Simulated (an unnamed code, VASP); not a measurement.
**Two plane-wave programs on Al**

```
Al
1.0
     2.65579    0.00000    0.00000
    -1.32789    2.29998    0.00000
     0.00000    0.00000   10.45912
Al
4
Direct
  0.00000 0.00000 0.00000
  0.33333 0.66667 0.25000
  0.00000 0.00000 0.50000
  0.66667 0.33333 0.75000
```

Alike in both runs: task single point; functional r2SCAN; k mesh 24 × 24 × 6; occupations gaussian, width 0.15 eV; no spin polarisation.

|  | VASP | unnamed code |
| --- | --- | --- |
| version | VASP 6.6.1 | unnamed code |
| potentials or method | VASP PAW PBE potentials, release 64 (Al) | scalar-relativistic, plane waves, PAW |
| plane-wave cutoff (eV) | 520 | 500 |
| valence electrons in the cell | 12 | 12 |

The unnamed code gave:

* gap on the k mesh at the Fermi level (eV): none
* pressure (GPa): 4.7
* traceless stress, the component that is largest in VASP (GPa): -12.66

Estimate VASP's values.

gap on the k mesh at the Fermi level (eV): none; pressure (GPa): 4.4; traceless stress, the component that is largest in VASP (GPa): -12.59.

VASP's potentials were made for PBE, not for r2SCAN. A gap of «none» marks a metal or a gap that the smearing closes.

Run times:

|  | VASP | unnamed code |
| --- | --- | --- |
| wall time | not given | 17 s |
| run on | 1 core | 1 thread |
| processor | Intel Xeon 8259CL | Arm Neoverse V2 |
| launch command | `mpirun -np 1 vasp_std > vasp.out` | `dft run input.yaml --threads 1 --pin off --max-ram 2560MiB --backend cpu --events-out ev --progress --plain --runs-dir out` |

Each time is that of a single run on a shared host, so it is rough. A run may also have computed things that aren't shown. The unnamed code was a development build. These times show the scale of the cost.
